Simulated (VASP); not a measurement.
# SnO2 in VASP: single point with r2SCAN

Aim: the single point of SnO2 with r2SCAN.

Everything below comes from runs of VASP 6.6.1. Logs are shortened: lines on timing, memory, paths and dates and some standing lists are left out, and cuts for length are marked.

## Step 1: The cell of the first run

The cell holds a slab with vacuum, 3 atoms: a = 3.062 Å, b = 3.062 Å, c = 28.886 Å, α = 90.00°, β = 90.00°, γ = 120.00°.

## Step 2: Single point, r2SCAN

POSCAR

```
SnO2
1.0
    3.0621037128      0.0000000000      0.0000000000
   -1.5310518564      2.6518596043      0.0000000000
    0.0000000000      0.0000000000     28.8864204808
Sn O
1 2
Direct
    0.3333333333      0.6666666667      0.3115650832
    0.6666666667      0.3333333333      0.3533665693
    0.6666666667      0.3333333333      0.2697635971
```

INCAR.step1

```
SYSTEM = SnO2
ALGO = Normal ; DIPOL = 0.5 0.5 0.312
EDIFF = 1E-5 ; ENCUT = 1100
GGA = PE ; GGA_COMPAT = .False.
IDIPOL = 3 ; ISMEAR = 0
LASPH = .True. ; LCHARG = .False.
LDIPOL = .True. ; LREAL = .False.
LWAVE = .True. ; NBANDS = 20
NELM = 120 ; NELMDL = -8
PREC = Accurate ; SIGMA = 0.01
```

INCAR.step2

```
SYSTEM = SnO2
ALGO = Normal ; DIPOL = 0.5 0.5 0.312
EDIFF = 1E-6 ; ENCUT = 1100
GGA_COMPAT = .False. ; IDIPOL = 3
ISIF = 2 ; ISMEAR = 0
ISTART = 1 ; LASPH = .True.
LCHARG = .False. ; LDIPOL = .True.
LMIXTAU = .True. ; LREAL = .False.
LWAVE = .False. ; METAGGA = R2SCAN
NBANDS = 20 ; NELM = 120
PREC = Accurate ; SIGMA = 0.01
```

KPOINTS

```
k-points
0
Gamma
  12 12 1
  0 0 0
```

Potentials or basis: VASP PAW PBE potentials, release 64 (Sn_d, O_h).

Command:

```console
$ cat potpaw_PBE.64/Sn_d/POTCAR potpaw_PBE.64/O_h/POTCAR > POTCAR
$ cp INCAR.step1 INCAR
$ mpirun -np 1 vasp_std > vasp.out
$ cp INCAR.step2 INCAR
$ mpirun -np 1 vasp_std > vasp.out
```

OUTCAR:

```text
SYSTEM = SnO2
   EDIFF = 1E-6
   ENCUT = 1100
   ISIF = 2
   ISMEAR = 0
   ISTART = 1
   LASPH = .True.
   LREAL = .False.
   METAGGA = R2SCAN
   NELM = 120
   PREC = Accurate

 ion  position               nearest neighbor table
   1  0.333  0.667  0.312-   2 2.14   3 2.14   2 2.14   3 2.14   2 2.14   3 2.14
   2  0.667  0.333  0.353-   1 2.14   1 2.14   1 2.14
   3  0.667  0.333  0.270-   1 2.14   1 2.14   1 2.14

  LATTYP: Found a hexagonal cell.
 ALAT       =     3.0621037128
 C/A-ratio  =     9.4335212619

  Lattice vectors:

 A1 = (   3.0621037128,   0.0000000000,   0.0000000000)
 A2 = (  -1.5310518564,   2.6518596043,   0.0000000000)
 A3 = (   0.0000000000,   0.0000000000,  28.8864204808)

Analysis of symmetry for initial positions (statically):
=====================================================================
 Subroutine PRICEL returns:
 Original cell was already a primitive cell.

 Routine SETGRP: Setting up the symmetry group for a
 hexagonal supercell.

 Subroutine GETGRP returns: Found 12 space group operations
 (whereof  6 operations were pure point group operations)
 out of a pool of 24 trial point group operations.

The static configuration has the point symmetry C_3v.
 The point group associated with its full space group is D_3h.

Analysis of symmetry for dynamics (positions and initial velocities):
=====================================================================
 Subroutine PRICEL returns:
 Original cell was already a primitive cell.

 Routine SETGRP: Setting up the symmetry group for a
 hexagonal supercell.

 Subroutine GETGRP returns: Found 12 space group operations
 (whereof  6 operations were pure point group operations)
 out of a pool of 24 trial point group operations.

The dynamic configuration has the point symmetry C_3v.
 The point group associated with its full space group is D_3h.

 Subroutine INISYM returns: Found 12 space group operations
 (whereof  6 operations are pure point group operations),
 and found     1 'primitive' translations

----------------------------------------------------------------------------------------

                                     Primitive cell

  volume of cell :     234.5655

  direct lattice vectors                    reciprocal lattice vectors
     3.062103713  0.000000000  0.000000000     0.326572871  0.188546935  0.000000000
    -1.531051856  2.651859604  0.000000000     0.000000000  0.377093870  0.000000000
     0.000000000  0.000000000 28.886420481     0.000000000  0.000000000  0.034618343

  length of vectors
     3.062103713  3.062103713 28.886420481     0.377093870  0.377093870  0.034618343

  position of ions in fractional coordinates (direct lattice)
     0.333333333  0.666666667  0.311565083
     0.666666667  0.333333333  0.353366569
     0.666666667  0.333333333  0.269763597

  ion indices of the primitive-cell ions
   primitive index   ion index
                 1           1
                 2           2
                 3           3

----------------------------------------------------------------------------------------

 KPOINTS: k-points

Automatic generation of k-mesh.
 Grid dimensions read from file:
 generate k-points for:   12   12    1

 Generating k-lattice:

  Cartesian coordinates                     Fractional coordinates (reciprocal lattice)
     0.027214406  0.015712245  0.000000000     0.083333333  0.000000000  0.000000000
     0.000000000  0.031424489  0.000000000     0.000000000  0.083333333  0.000000000
     0.000000000  0.000000000  0.034618343     0.000000000  0.000000000  1.000000000

  Length of vectors
     0.031424489  0.031424489  0.034618343

  Shift w.r.t. Gamma in fractional coordinates (k-lattice)
     0.000000000  0.000000000  0.000000000

 Subroutine IBZKPT returns following result:
 ===========================================

 Found     19 irreducible k-points:

 Following reciprocal coordinates:
            Coordinates               Weight
  0.000000  0.000000  0.000000      1.000000
  0.083333  0.000000  0.000000      6.000000
  0.166667  0.000000  0.000000      6.000000
  0.250000  0.000000  0.000000      6.000000
  0.333333  0.000000  0.000000      6.000000
  0.416667  0.000000  0.000000      6.000000
[... 11 lines left out ...]
  0.333333  0.250000  0.000000     12.000000
  0.333333  0.333333  0.000000      2.000000
   k-points           NKPTS =     19   k-points in BZ     NKDIM =     19   number of bands    NBANDS=     20
   number of dos      NEDOS =    301   number of ions     NIONS =      3
   total plane-waves  NPLWV = 414720
   dimension x,y,z NGX =    36 NGY =   36 NGZ =  320
   dimension x,y,z NGXF=    72 NGYF=   72 NGZF=  640
   ions per type =               1   2
   NGX,Y,Z   is equivalent  to a cutoff of  19.54, 19.54, 18.42 a.u.
   NGXF,Y,Z  is equivalent  to a cutoff of  39.09, 39.09, 36.83 a.u.
 SYSTEM =  SnO2
   PREC   = accura    normal or accurate (medium, high low for compatibility)
   ISTART =      1    job   : 0-new  1-cont  2-samecut
   ICHARG =      0    charge: 1-file 2-atom 10-const
   ISPIN  =      1    spin polarized calculation?
   LNONCOLLINEAR =      F non collinear calculations
   LSORBIT =      F    spin-orbit coupling
   LASPH  =      T    aspherical Exc in radial PAW
   ENCUT  = 1100.0 eV  80.85 Ry    8.99 a.u.   8.28  8.28 78.12*2*pi/ulx,y,z
   NELM   =    120;   NELMIN=  2; NELMDL=  0     # of ELM steps
   EDIFF  = 0.1E-05   stopping-criterion for ELM
   LREAL  =      F    real-space projection
   EDIFFG = 0.1E-04   stopping-criterion for IOM
   NSW    =      0    number of steps for IOM
   IBRION =     -1    ionic relax: 0-MD 1-quasi-New 2-CG
   NFREE  =      0    steps in history (QN), initial steepest desc. (CG)
   ISIF   =      2    stress and relaxation
   ISYM   =      2    0-nonsym 1-usesym 2-fastsym
   POTIM  = 0.5000    time-step for ionic-motion
   TEBEG  =    0.0;   TEEND  =   0.0 temperature during run
   PSTRESS=    0.0 pullay stress
   NELECT =      26.0000    total number of electrons
   NUPDOWN=      -1.0000    fix difference up-down
   EMIN   =  10.00;   EMAX   =-10.00  energy-range for DOS
   EFERMI =   0.00;   METHOD = LEGACY
   ISMEAR =     0;   SIGMA  =   0.01  broadening in eV -4-tet -1-fermi 0-gaus
   EFERMI_NEDOS =   21; number of points for ismear=-14 and -15
   IALGO  =     38    algorithm
   IMIX   =      4    mixing-type and parameters
     AMIX     =   0.40;   BMIX     =  1.00
     AMIX_MAG =   1.60;   BMIX_MAG =  1.00
  volume/ion in A,a.u.               =      78.19       527.64
  Fermi-wavevector in a.u.,A,eV,Ry     =   0.786402  1.486084  8.414223  0.618428
  Thomas-Fermi vector in A             =   1.890933
   LORBIT       =      0    0 simple, 1 ext, 2 COOP (PROOUT), +10 PAW based schemes
   METAGGA = R2SCAN    functional components
   LHFCALC =     F    Hartree Fock is set to
   AEXX    =    0.0000 exact exchange contribution
   IVDW    =     0    specifies the selected vdW correction
   LEPSILON=     F    determine dielectric tensor
   LRPA    =     F    only Hartree local field effects (RPA)
 non-spin polarized calculation
 Gauss-broadening in eV      SIGMA  =   0.01
  energy-cutoff  :     1100.00
  volume of cell :      234.57
 maximum number of plane-waves:     19494
 NGX is ok and might be reduce to    36
   NGX = 17   NGY = 17   NGZ =157

 dipolmoment           0.000000      0.000000     -0.000000 electrons x Angstroem

 number of electron      25.9999999 magnetization

 dipolmoment           0.000000      0.000000      0.000001 electrons x Angstroem

 Free energy of the ion-electron system (eV)
  ---------------------------------------------------
  ext. energy  EPLUGINS =         0.00000000
  ---------------------------------------------------
  free energy    TOTEN  =       -39.96173645 eV

  energy without entropy =      -39.96173645  energy(sigma->0) =      -39.96173645

 E-fermi :  -6.4873     XC(G=0):  -2.1022

 val. band max:       -6.5311248308   @ k =   0.3333   0.3333   0.0000
 cond. band min:      -5.4730648781   @ k =   0.0000   0.0000   0.0000
 fundamental gap:      1.0580599526
 Fermi energy:        -6.4873218259

 k-point     1 :       0.0000    0.0000    0.0000
  band No.  band energies     occupation
      1     -27.8989      2.00000
      2     -27.8989      2.00000
      3     -27.8408      2.00000
      4     -27.5305      2.00000
      5     -27.5305      2.00000
      6     -26.2148      2.00000
[... 12 lines left out ...]
     19       3.0298      0.00000
     20       3.3470      0.00000

 k-point     2 :       0.0833    0.0000    0.0000
  band No.  band energies     occupation
      1     -27.9762      2.00000
      2     -27.8742      2.00000
      3     -27.7765      2.00000
      4     -27.5957      2.00000
      5     -27.5354      2.00000
      6     -26.1172      2.00000
[... 12 lines left out ...]
     19       3.1781      0.00000
     20       3.4823      0.00000

 k-point     3 :       0.1667    0.0000    0.0000
  band No.  band energies     occupation
      1     -28.0952      2.00000
      2     -27.8059      2.00000
      3     -27.7556      2.00000
      4     -27.6875      2.00000
      5     -27.5489      2.00000
      6     -25.8448      2.00000
[... 12 lines left out ...]
     19       3.1916      0.00000
     20       3.6213      0.00000

 k-point     4 :       0.2500    0.0000    0.0000
  band No.  band energies     occupation
      1     -28.2201      2.00000
      2     -27.9429      2.00000
      3     -27.7111      2.00000
      4     -27.5963      2.00000
      5     -27.5673      2.00000
      6     -25.4513      2.00000
[... 12 lines left out ...]
     19       3.8436      0.00000
     20       4.3459      0.00000

 k-point     5 :       0.3333    0.0000    0.0000
  band No.  band energies     occupation
      1     -28.3282      2.00000
      2     -28.1051      2.00000
      3     -27.6145      2.00000
      4     -27.5856      2.00000
      5     -27.5173      2.00000
      6     -25.0212      2.00000
[... 12 lines left out ...]
     19       4.8467      0.00000
     20       5.3135      0.00000

 k-point     6 :       0.4167    0.0000    0.0000
  band No.  band energies     occupation
      1     -28.4010      2.00000
      2     -28.2121      2.00000
      3     -27.5989      2.00000
      4     -27.5425      2.00000
      5     -27.4642      2.00000
      6     -24.6746      2.00000
[... 12 lines left out ...]
     19       5.9776      0.00000
     20       6.1488      0.00000

 k-point     7 :       0.5000    0.0000    0.0000
  band No.  band energies     occupation
      1     -28.4266      2.00000
      2     -28.2492      2.00000
      3     -27.6038      2.00000
      4     -27.5159      2.00000
      5     -27.4456      2.00000
      6     -24.5393      2.00000
[... 12 lines left out ...]
     19       6.8339      0.00000
     20       7.6336      0.00000
[... 162 lines left out ...]
 k-point    15 :       0.3333    0.1667    0.0000
  band No.  band energies     occupation
      1     -28.3348      2.00000
      2     -28.2110      2.00000
      3     -27.6489      2.00000
      4     -27.6398      2.00000
      5     -27.4474      2.00000
      6     -24.5155      2.00000
[... 12 lines left out ...]
     19       6.4002      0.00000
     20       6.6358      0.00000

 k-point    16 :       0.4167    0.1667    0.0000
  band No.  band energies     occupation
      1     -28.3511      2.00000
      2     -28.2386      2.00000
      3     -27.6578      2.00000
      4     -27.6131      2.00000
      5     -27.4445      2.00000
      6     -24.3926      2.00000
[... 12 lines left out ...]
     19       7.0671      0.00000
     20       8.0882      0.00000

 k-point    17 :       0.2500    0.2500    0.0000
  band No.  band energies     occupation
      1     -28.2963      2.00000
      2     -28.1968      2.00000
      3     -27.6890      2.00000
      4     -27.6654      2.00000
      5     -27.4477      2.00000
      6     -24.5078      2.00000
[... 12 lines left out ...]
     19       6.3167      0.00000
     20       6.5555      0.00000

 k-point    18 :       0.3333    0.2500    0.0000
  band No.  band energies     occupation
      1     -28.2973      2.00000
      2     -28.2300      2.00000
      3     -27.6911      2.00000
      4     -27.6752      2.00000
      5     -27.4472      2.00000
      6     -24.3076      2.00000
[... 12 lines left out ...]
     19       7.2215      0.00000
     20       7.8882      0.00000

 k-point    19 :       0.3333    0.3333    0.0000
  band No.  band energies     occupation
      1     -28.2777      2.00000
      2     -28.2343      2.00000
      3     -27.7091      2.00000
      4     -27.6921      2.00000
      5     -27.4502      2.00000
      6     -24.2288      2.00000
[... 12 lines left out ...]
     19       7.5489      0.00000
     20       8.0821      0.00000

------------------------ aborting loop because EDIFF is reached ----------------------------------------

 vacuum level on the upper side and lower side of the slab       (xc-potential included)        -0.005        -0.004

  FORCE on cell =-STRESS in cart. coord.  units (eV):
  Direction    XX          YY          ZZ          XY          YZ          ZX
  --------------------------------------------------------------------------------------
  -------------------------------------------------------------------------------------
  Total        0.2733292      0.2733292      0.2263543      0.0000000      0.0000000      0.0000000
  in kB        1.8669487      1.8669487      1.5460913      0.0000000      0.0000000      0.0000000
  external PRESSURE =       1.7599962 kB  Pullay stress =       0.0000000 kB

 VOLUME and BASIS-vectors are now :
 -----------------------------------------------------------------------------
  energy-cutoff  :     1100.00
  volume of cell :      234.57
      direct lattice vectors                 reciprocal lattice vectors
     3.062103713  0.000000000  0.000000000     0.326572871  0.188546935  0.000000000
    -1.531051856  2.651859604  0.000000000     0.000000000  0.377093870  0.000000000
     0.000000000  0.000000000 28.886420481     0.000000000  0.000000000  0.034618343

 POSITION                                       TOTAL-FORCE (eV/Angst)
 -----------------------------------------------------------------------------------
     -0.00000      1.76791      9.00000         0.000000     -0.000000      0.000000
      1.53105      0.88395     10.20750        -0.000000      0.000000      0.100310
      1.53105      0.88395      7.79250        -0.000000      0.000000     -0.100310
 -----------------------------------------------------------------------------------
    total drift:                                0.000000      0.000001      0.000102

  FREE ENERGIE OF THE ION-ELECTRON SYSTEM (eV)
  ---------------------------------------------------
  free  energy   TOTEN  =       -39.9617364481 eV

  energy  without entropy=      -39.9617364481  energy(sigma->0) =      -39.96173645

 vacuum level on the upper side and lower side of the slab         2.309         2.310
```

Wall time 39 min (1 thread of Intel Xeon Platinum 8488C (Sapphire Rapids), shared host); peak memory 1.1 GiB.

Results:

| Quantity | Value |
| --- | --- |
| Free energy | -39.9617 eV |
| Largest force | 0.100 eV/Å |
| Band gap on the k mesh | 1.06 eV (least direct gap 1.78 eV) |

Forces on the atoms (eV/Å):
```
Sn   0.000  0.000  0.000
O    0.000  0.000  0.100
O    0.000  0.000 -0.100
```

Levels at points of the mesh, in eV from the valence-band top:
```csv
k point,band 9,band 10,band 11,band 12,band 13,band 14,band 15,band 16,band 17,band 18
"(0.00, 0.00, 0.00)",-1.48,-1.48,-0.88,-0.88,-0.73,1.06,6.66,8.82,8.99,9.08
"(0.50, 0.00, 0.00)",-3.85,-3.63,-2.88,-1.05,-0.07,4.62,5.18,10.51,11.83,13.31
```

Caveat: the PAW data sets were made with another functional, which shifts forces and pressure a little; spin-orbit coupling is left out, which moves the levels of the heavy elements.
